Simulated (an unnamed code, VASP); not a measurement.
Two plane-wave programs on PtWSe4

```
CELL_PARAMETERS angstrom
2.57206 -4.03284 0.00000
2.57206 4.03284 0.00000
0.00000 0.00000 8.20445
ATOMIC_POSITIONS crystal
Pt 0.00000 0.00000 0.50000
W 0.50000 0.50000 0.00000
Se 0.17727 0.82273 0.00000
Se 0.82273 0.17727 0.00000
Se 0.00000 0.50000 0.50000
Se 0.50000 0.00000 0.50000
```

Change from the starting cell: species swapped into the CeGaCu4 type (Cmmm, No. 65).

Alike in both runs: functional PBE; k mesh 4 × 4 × 4; occupations gaussian, width 0.1 eV; collinear spin.

The unnamed code relaxed the structure, and its values are those at the end. VASP's run is a single point on that final structure, the one shown.

```csv
,VASP,unnamed code
version,VASP 6.6.1,unnamed code
potentials or method,"VASP PAW PBE potentials, release 64 (Pt, W_sv, Se)","scalar-relativistic, plane waves, PAW"
plane-wave cutoff (eV),520,420
valence electrons in the cell,48,96
```

```csv
,VASP,unnamed code,unnamed code less VASP
gap on the k mesh at the Fermi level (eV),none,none,-
pressure (GPa),0.1,0.0,-0.07
net moment per atom (μB),0.37,0.37,-0.002
size of the moment on the site where the two differ most (μB),1.92,1.63,-0.298
```

Site moments also hang on the region over which each program counts them. A gap of «none» marks a metal or a gap that the smearing closes. VASP's potentials hold 48 valence electrons a cell and the unnamed code's 96, so a difference there can come from the potentials and not from the codes.

The k mesh is coarse, so the values compare programs but aren't converged. Neither program's run includes spin-orbit coupling.

Cost of the runs:

- unnamed code: 17 min of wall time on 1 thread of an Intel Xeon at 2.5 GHz (Skylake/Cascade Lake), started by `dft run input.yaml --threads 1 --pin off --max-ram 2560MiB --backend cpu --events-out ev --progress --plain --runs-dir out`.

Each run was timed once on a host shared with other jobs, which can slow it. The unnamed code's time covers its whole relaxation, of 24 steps. The unnamed code was a development build. These times show the scale of the cost.
